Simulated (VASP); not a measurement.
# TiTe (P6_3/mmc) in VASP: relaxation of the atoms with r2SCAN

Aim: the relaxation of the atoms of TiTe with r2SCAN.

Program: VASP 6.6.1. These are calculated values, not measurements. Logs are shortened: lines on timing, memory, paths and dates and some standing lists are left out, and cuts for length are marked.

## 1. The cell of the first run

It takes space group P6_3/mmc (No. 194, hexagonal). The conventional cell has a = 3.796 Å, b = 3.796 Å, c = 7.283 Å, α = 90.00°, β = 90.00°, γ = 120.00°. Ti (site symmetry -3m) has 6 Te at 2.85 Å and 8 Ti at 3.64 to 3.80 Å within 3.8 Å. Te (site symmetry -6m2) has 6 Ti at 2.85 Å and 6 Te at 3.80 Å within 3.8 Å.

## 2. Relaxation of the atoms, r2SCAN

The input, POSCAR:

```
TiTe
1.0
    3.7957350600      0.0000000000      0.0000000000
   -1.8978675300      3.2872029900      0.0000000000
    0.0000000000      0.0000000000      7.2830813300
Ti Te
2 2
Direct
    0.0000000000      0.0000000000      0.0000000000
    0.0000000000      0.0000000000      0.5000000000
    0.3333333300      0.6666666700      0.2500000000
    0.6666666700      0.3333333300      0.7500000000
```

The input, INCAR.step1:

```
SYSTEM = TiTe
PREC = Accurate
ENCUT = 520
ISMEAR = -1
SIGMA = 0.1
LREAL = .False.
LASPH = .True.
NELM = 100
GGA = PE
ALGO = Normal
EDIFF = 1E-4
LWAVE = .True.
LCHARG = .False.
KPAR = 4
```

The input, INCAR.step2:

```
SYSTEM = TiTe
PREC = Accurate
ENCUT = 520
EDIFF = 1E-7
ISMEAR = -1
SIGMA = 0.1
LREAL = .False.
LASPH = .True.
NELM = 100
ALGO = Normal
ISIF = 2
LWAVE = .False.
LCHARG = .False.
METAGGA = R2SCAN
LMIXTAU = .True.
IBRION = 2
NSW = 50
EDIFFG = -0.01
ISTART = 1
KPAR = 4
```

The input, KPOINTS:

```
regular mesh
0
Gamma
  10 10 5
  0 0 0
```

Potentials or basis: VASP PAW PBE potentials, release 64 (Ti_sv, Te).

On the command line:

```
> cat potpaw_PBE.64/Ti_sv/POTCAR potpaw_PBE.64/Te/POTCAR > POTCAR
> cp INCAR.step1 INCAR
> mpirun -np 4 vasp_std > vasp.out
> cp INCAR.step2 INCAR
> mpirun -np 4 vasp_std > vasp.out
```

OUTCAR:

```text
SYSTEM = TiTe
   PREC = Accurate
   ENCUT = 520
   EDIFF = 1E-7
   ISMEAR = -1
   LREAL = .False.
   LASPH = .True.
   NELM = 100
   ISIF = 2
   METAGGA = R2SCAN
   IBRION = 2
   NSW = 50
   EDIFFG = -0.01
   ISTART = 1

 ion  position               nearest neighbor table
   1  0.000  0.000  0.000-   3 2.85   4 2.85   4 2.85   3 2.85   4 2.85   3 2.85
   2  0.000  0.000  0.500-   3 2.85   4 2.85   4 2.85   3 2.85   4 2.85   3 2.85
   3  0.333  0.667  0.250-   1 2.85   2 2.85   1 2.85   2 2.85   1 2.85   2 2.85
   4  0.667  0.333  0.750-   1 2.85   2 2.85   1 2.85   2 2.85   1 2.85   2 2.85

  LATTYP: Found a hexagonal cell.
 ALAT       =     3.7957350600
 C/A-ratio  =     1.9187538685

  Lattice vectors:

 A1 = (   3.7957350600,   0.0000000000,   0.0000000000)
 A2 = (  -1.8978675300,   3.2872029900,   0.0000000000)
 A3 = (   0.0000000000,   0.0000000000,   7.2830813300)

Analysis of symmetry for initial positions (statically):
=====================================================================
 Subroutine PRICEL returns:
 Original cell was already a primitive cell.

 Routine SETGRP: Setting up the symmetry group for a
 hexagonal supercell.

 Subroutine GETGRP returns: Found 24 space group operations
 (whereof 12 operations were pure point group operations)
 out of a pool of 24 trial point group operations.

The static configuration has the point symmetry D_3d.
 The point group associated with its full space group is D_6h.

Analysis of symmetry for dynamics (positions and initial velocities):
=====================================================================
 Subroutine PRICEL returns:
 Original cell was already a primitive cell.

 Routine SETGRP: Setting up the symmetry group for a
 hexagonal supercell.

 Subroutine GETGRP returns: Found 24 space group operations
 (whereof 12 operations were pure point group operations)
 out of a pool of 24 trial point group operations.

The dynamic configuration has the point symmetry D_3d.
 The point group associated with its full space group is D_6h.

 Subroutine INISYM returns: Found 24 space group operations
 (whereof 12 operations are pure point group operations),
 and found     1 'primitive' translations

----------------------------------------------------------------------------------------

                                     Primitive cell

  volume of cell :      90.8736

  direct lattice vectors                    reciprocal lattice vectors
     3.795735060  0.000000000  0.000000000     0.263453583  0.152104997  0.000000000
    -1.897867530  3.287202990  0.000000000     0.000000000  0.304209993  0.000000000
     0.000000000  0.000000000  7.283081330     0.000000000  0.000000000  0.137304522

  length of vectors
     3.795735060  3.795735062  7.283081330     0.304209994  0.304209993  0.137304522

  position of ions in fractional coordinates (direct lattice)
     0.000000000  0.000000000  0.000000000
     0.000000000  0.000000000  0.500000000
     0.333333330  0.666666670  0.250000000
     0.666666670  0.333333330  0.750000000

  ion indices of the primitive-cell ions
   primitive index   ion index
                 1           1
                 2           2
                 3           3
                 4           4

----------------------------------------------------------------------------------------

 KPOINTS: regular mesh

Automatic generation of k-mesh.
 Grid dimensions read from file:
 generate k-points for:   10   10    5

 Generating k-lattice:

  Cartesian coordinates                     Fractional coordinates (reciprocal lattice)
     0.026345358  0.015210500  0.000000000     0.100000000 -0.000000000  0.000000000
     0.000000000  0.030420999  0.000000000     0.000000000  0.100000000  0.000000000
     0.000000000  0.000000000  0.027460904     0.000000000  0.000000000  0.200000000

  Length of vectors
     0.030420999  0.030420999  0.027460904

  Shift w.r.t. Gamma in fractional coordinates (k-lattice)
     0.000000000  0.000000000  0.000000000

 Subroutine IBZKPT returns following result:
 ===========================================

 Found     42 irreducible k-points:

 Following reciprocal coordinates:
            Coordinates               Weight
  0.000000  0.000000  0.000000      1.000000
  0.100000  0.000000  0.000000      6.000000
  0.200000  0.000000  0.000000      6.000000
  0.300000  0.000000  0.000000      6.000000
  0.400000  0.000000  0.000000      6.000000
  0.500000  0.000000  0.000000      3.000000
[... 16 lines left out ...]
  0.300000  0.100000  0.200000     24.000000
  0.400000  0.100000  0.200000     24.000000
 [... further k-points ...]
   k-points           NKPTS =     42   k-points in BZ     NKDIM =     42   number of bands    NBANDS=     22
   number of dos      NEDOS =    301   number of ions     NIONS =      4
   total plane-waves  NPLWV =  42336
   dimension x,y,z NGX =    28 NGY =   28 NGZ =   54
   dimension x,y,z NGXF=    56 NGYF=   56 NGZF=  108
   ions per type =               2   2
   NGX,Y,Z   is equivalent  to a cutoff of  12.26, 12.26, 12.33 a.u.
   NGXF,Y,Z  is equivalent  to a cutoff of  24.53, 24.53, 24.65 a.u.
 SYSTEM =  TiTe
   PREC   = accura    normal or accurate (medium, high low for compatibility)
   ISTART =      1    job   : 0-new  1-cont  2-samecut
   ICHARG =      0    charge: 1-file 2-atom 10-const
   ISPIN  =      1    spin polarized calculation?
   LNONCOLLINEAR =      F non collinear calculations
   LSORBIT =      F    spin-orbit coupling
   LASPH  =      T    aspherical Exc in radial PAW
   ENCUT  =  520.0 eV  38.22 Ry    6.18 a.u.   7.06  7.06 13.54*2*pi/ulx,y,z
   NELM   =    100;   NELMIN=  2; NELMDL=  0     # of ELM steps
   EDIFF  = 0.1E-06   stopping-criterion for ELM
   LREAL  =      F    real-space projection
   EDIFFG = -.1E-01   stopping-criterion for IOM
   NSW    =     50    number of steps for IOM
   IBRION =      2    ionic relax: 0-MD 1-quasi-New 2-CG
   NFREE  =      1    steps in history (QN), initial steepest desc. (CG)
   ISIF   =      2    stress and relaxation
   ISYM   =      2    0-nonsym 1-usesym 2-fastsym
   POTIM  = 0.5000    time-step for ionic-motion
   TEBEG  =    0.0;   TEEND  =   0.0 temperature during run
   PSTRESS=    0.0 pullay stress
   NELECT =      36.0000    total number of electrons
   NUPDOWN=      -1.0000    fix difference up-down
   EMIN   =  10.00;   EMAX   =-10.00  energy-range for DOS
   EFERMI =   0.00;   METHOD = LEGACY
   ISMEAR =    -1;   SIGMA  =   0.10  broadening in eV -4-tet -1-fermi 0-gaus
   EFERMI_NEDOS =   21; number of points for ismear=-14 and -15
   IALGO  =     38    algorithm
   IMIX   =      4    mixing-type and parameters
     AMIX     =   0.40;   BMIX     =  1.00
     AMIX_MAG =   1.60;   BMIX_MAG =  1.00
  volume/ion in A,a.u.               =      22.72       153.31
  Fermi-wavevector in a.u.,A,eV,Ry     =   1.202347  2.272106 19.669102  1.445638
  Thomas-Fermi vector in A             =   2.338131
   LORBIT       =      0    0 simple, 1 ext, 2 COOP (PROOUT), +10 PAW based schemes
   METAGGA = R2SCAN    functional components
   LHFCALC =     F    Hartree Fock is set to
   AEXX    =    0.0000 exact exchange contribution
   IVDW    =     0    specifies the selected vdW correction
   LEPSILON=     F    determine dielectric tensor
   LRPA    =     F    only Hartree local field effects (RPA)
 conjugate gradient relaxation of ions
 non-spin polarized calculation
  energy-cutoff  :      520.00
  volume of cell :       90.87
 maximum number of plane-waves:      2472
   NGX = 15   NGY = 15   NGZ = 27

 number of electron      35.9999995 magnetization

 Free energy of the ion-electron system (eV)
  ---------------------------------------------------
  ext. energy  EPLUGINS =         0.00000000
  ---------------------------------------------------
  free energy    TOTEN  =       -79.45877823 eV

  energy without entropy =      -79.33681835  energy(sigma->0) =      -79.39779829

 E-fermi :   8.9011     XC(G=0): -11.1673

 val. band max:        8.8991816227   @ k =   0.1000   0.0000   0.0000
 cond. band min:       8.9048529409   @ k =   0.2000   0.0000   0.0000
 fundamental gap:      0.0056713182
 Fermi energy:         8.9011265142

 k-point     1 :       0.0000    0.0000    0.0000
  band No.  band energies     occupation
      1     -51.0551      2.00000
      2     -51.0525      2.00000
      3     -26.3246      2.00000
      4     -26.2856      2.00000
      5     -26.2855      2.00000
      6     -26.2811      2.00000
[... 14 lines left out ...]
     21       8.7944      1.48811
     22       9.5996      0.00185

 k-point     2 :       0.1000    0.0000    0.0000
  band No.  band energies     occupation
      1     -51.0549      2.00000
      2     -51.0522      2.00000
      3     -26.3236      2.00000
      4     -26.2896      2.00000
      5     -26.2865      2.00000
      6     -26.2848      2.00000
[... 14 lines left out ...]
     21       9.3428      0.02385
     22       9.5875      0.00209

 k-point     3 :       0.2000    0.0000    0.0000
  band No.  band energies     occupation
      1     -51.0541      2.00000
      2     -51.0515      2.00000
      3     -26.3208      2.00000
      4     -26.3001      2.00000
      5     -26.2944      2.00000
      6     -26.2891      2.00000
[... 14 lines left out ...]
     21       9.5709      0.00247
     22       9.8133      0.00022

 k-point     4 :       0.3000    0.0000    0.0000
  band No.  band energies     occupation
      1     -51.0533      2.00000
      2     -51.0507      2.00000
      3     -26.3175      2.00000
      4     -26.3129      2.00000
      5     -26.3062      2.00000
      6     -26.2923      2.00000
[... 14 lines left out ...]
     21       9.6587      0.00103
     22       9.9572      0.00005

 k-point     5 :       0.4000    0.0000    0.0000
  band No.  band energies     occupation
      1     -51.0526      2.00000
      2     -51.0500      2.00000
      3     -26.3237      2.00000
      4     -26.3158      2.00000
      5     -26.3143      2.00000
      6     -26.2948      2.00000
[... 417 lines left out ...]
 k-point    22 :       0.2000    0.1000    0.2000
  band No.  band energies     occupation
      1     -51.0533      2.00000
      2     -51.0512      2.00000
      3     -26.3142      2.00000
      4     -26.3070      2.00000
      5     -26.3018      2.00000
      6     -26.2916      2.00000
[... 14 lines left out ...]
     21       9.7899      0.00028
     22      10.0777      0.00002

 k-point    23 :       0.3000    0.1000    0.2000
  band No.  band energies     occupation
      1     -51.0525      2.00000
      2     -51.0504      2.00000
      3     -26.3180      2.00000
      4     -26.3121      2.00000
      5     -26.3107      2.00000
      6     -26.2952      2.00000
[... 14 lines left out ...]
     21       9.9432      0.00006
     22      10.0968      0.00001

 k-point    24 :       0.4000    0.1000    0.2000
  band No.  band energies     occupation
      1     -51.0520      2.00000
      2     -51.0499      2.00000
      3     -26.3247      2.00000
      4     -26.3181      2.00000
      5     -26.3091      2.00000
      6     -26.2974      2.00000
[... 14 lines left out ...]
     21      10.0300      0.00003
     22      10.1794      0.00001

 [... further k-points ...]
[... 5 lines left out ...]
  --------------------------------------------------------------------------------------
  -------------------------------------------------------------------------------------
  Total       -2.3130984     -2.3130984     -3.1257963      0.0000000      0.0000000      0.0000000
  in kB      -40.7818682    -40.7818683    -55.1104154      0.0000000      0.0000000      0.0000000
  external PRESSURE =     -45.5580506 kB  Pullay stress =       0.0000000 kB

 VOLUME and BASIS-vectors are now :
 -----------------------------------------------------------------------------
  energy-cutoff  :      520.00
  volume of cell :       90.87
      direct lattice vectors                 reciprocal lattice vectors
     3.795735060  0.000000000  0.000000000     0.263453583  0.152104997  0.000000000
    -1.897867530  3.287202990  0.000000000     0.000000000  0.304209993  0.000000000
     0.000000000  0.000000000  7.283081330     0.000000000  0.000000000  0.137304522

 POSITION                                       TOTAL-FORCE (eV/Angst)
 -----------------------------------------------------------------------------------
      0.00000      0.00000      0.00000         0.000000      0.000000     -0.000000
      0.00000      0.00000      3.64154         0.000000      0.000000     -0.000000
     -0.00000      2.19147      1.82077         0.000000      0.000000      0.000000
      1.89787      1.09573      5.46231        -0.000000     -0.000000     -0.000000
 -----------------------------------------------------------------------------------
    total drift:                               -0.000000      0.000000      0.000000

  FREE ENERGIE OF THE ION-ELECTRON SYSTEM (eV)
  ---------------------------------------------------
  free  energy   TOTEN  =       -79.4587782257 eV

  energy  without entropy=      -79.3368183453  energy(sigma->0) =      -79.39779829

 reached required accuracy - stopping structural energy minimisation
```

Wall time 1.8 min (4 MPI ranks of Oxide Virtual Turin-like, shared host); peak memory 0.24 GiB.

Results:

- Free energy: -79.4588 eV
- Pressure after relaxing: -4.6 GPa
- Band gap on the k mesh: zero (bands 18 and 19 overlap by 0.25 eV)

Stress tensor (GPa, compression positive):
```
-4.08  0.00  0.00
 0.00 -4.08  0.00
 0.00  0.00 -5.51
```

Final structure:
```
CELL_PARAMETERS angstrom
3.79574 0.00000 0.00000
-1.89787 3.28720 0.00000
0.00000 0.00000 7.28308
ATOMIC_POSITIONS crystal
Ti 0.00000 0.00000 0.00000
Ti 0.00000 0.00000 0.50000
Te 0.33333 0.66667 0.25000
Te 0.66667 0.33333 0.75000
```

Levels at points of the mesh, in eV from the Fermi level:
| k point | band 16 | band 17 | band 18 | band 19 | band 20 | band 21 |
| --- | --- | --- | --- | --- | --- | --- |
| (0.00, 0.00, 0.00) | -0.57 | -0.57 | -0.16 | -0.16 | -0.11 | -0.11 |
| (0.50, 0.00, 0.00) | -2.51 | -1.42 | -0.61 | 0.42 | 1.06 | 1.18 |

Caveat: the PAW data sets were made with another functional, which shifts forces and pressure a little; spin-orbit coupling is left out, which moves the levels of the heavy elements.
